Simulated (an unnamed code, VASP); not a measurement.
Two plane-wave programs on SnS2

The input POSCAR:

```
SnS2
1.0
    3.6607548100      0.0000000000      0.0000000000
   -1.8303774050      3.1703066624      0.0000000000
    0.0000000000      0.0000000000      5.9617808746
Sn S
1 2
Direct
    0.0000000000      0.0000000000      0.0000000000
    0.3333333333      0.6666666667      0.2455905346
    0.6666666667      0.3333333333      0.7544094654
```

Contents of INCAR.step1:

```
ALGO = Normal
EDIFF = 1E-5
ENCUT = 400
GGA = PE
GGA_COMPAT = F
ISIF = 2
ISMEAR = 0
KPAR = 4
LASPH = T
LCHARG = F
LREAL = F
LWAVE = T
NBANDS = 20
NELM = 120
PREC = Accurate
SIGMA = 0.01
```

The input INCAR.step2:

```
AEXX = 1.0
AGGAC = 0.0
ALDAC = 0.0
ALGO = Normal
EDIFF = 1E-6
ENCUT = 400
GGA = PE
GGA_COMPAT = F
ISIF = 2
ISMEAR = 0
ISTART = 1
KPAR = 4
LASPH = T
LCHARG = F
LHFCALC = T
LREAL = F
LWAVE = F
NBANDS = 20
NELM = 120
PREC = Accurate
PRECFOCK = Normal
SIGMA = 0.01
```

File KPOINTS:

```
k-points
0
Gamma
  6 6 4
```

Input for the unnamed code:

```yaml
crystal:
  lattice:
    - [3.66075481, 0.0, 0.0]
    - [-1.830377405, 3.1703066624, 0.0]
    - [0.0, 0.0, 5.9617808746]
  atoms:
    - { symbol: Sn, position: [0.0, 0.0, 0.0] }
    - { symbol: S, position: [0.3333333333, 0.6666666667, 0.2455905346] }
    - { symbol: S, position: [0.6666666667, 0.3333333333, 0.7544094654] }
kpoints:
  mp_grid: { grid: [6, 6, 4] }
  band_path:
    path:
      - [0.0, 0.0, 0.0]
      - [0.5, 0.0, 0.0]
      - [0.3333333333, 0.3333333333, 0.0]
      - [0.0, 0.0, 0.5]
      - [0.5, 0.0, 0.5]
      - [0.3333333333, 0.3333333333, 0.5]
      - [-0.078125, 0.15625, 0.0]
      - [0.0, 0.463542, 0.322917]
      - [0.0, -0.5, 0.25]
    npoints: 1
hamiltonian:
  xc: hf
scf:
  occupations: { method: fixed }
  n_extra_bands: 4
output:
  forces: true
  stress: true
  eigenvalues: true
```

Alike in both runs: task single point; functional HF; k mesh 6 × 6 × 4; no spin polarisation.

```csv
,VASP,unnamed code
version,VASP 6.6.1,unnamed code
potentials or method,"VASP PAW PBE potentials, release 64 (Sn_d, S)","plane waves, PAW"
plane-wave cutoff (eV),400,420
occupations,"gaussian, width 0.01 eV",fixed
valence electrons in the cell,26,26
```

|  | VASP | unnamed code | unnamed code less VASP |
| --- | --- | --- | --- |
| gap on the k mesh at the Fermi level (eV) | 8.37 | 8.35 | -0.024 |
| pressure (GPa) | 0.4 | 0.8 | +0.46 |
| traceless stress, the component that is largest in VASP (GPa) | -1.96 | -1.95 | +0.006 |
| rms of the force components (eV/Å) | 0.417 | 0.404 | -0.0124 |

VASP's potentials were made for PBE, not for HF. Atom by atom the forces differ by 0.012 eV/Å (rms over components). The unnamed code's warnings: stress exchange threshold loose, stress scf threshold loose.

Cost of the runs:

- unnamed code: 64 s of wall time on 4 threads of an Arm Neoverse V1, started by `dft run input.yaml --threads 4 --pin off --max-ram 7372MiB --backend cpu --events-out ev --progress --plain --runs-dir out`.

Each time is that of a single run on a host shared with other jobs, which can slow it. A time includes anything else that the run computed. The unnamed code was a development build. These times show the scale of the cost.
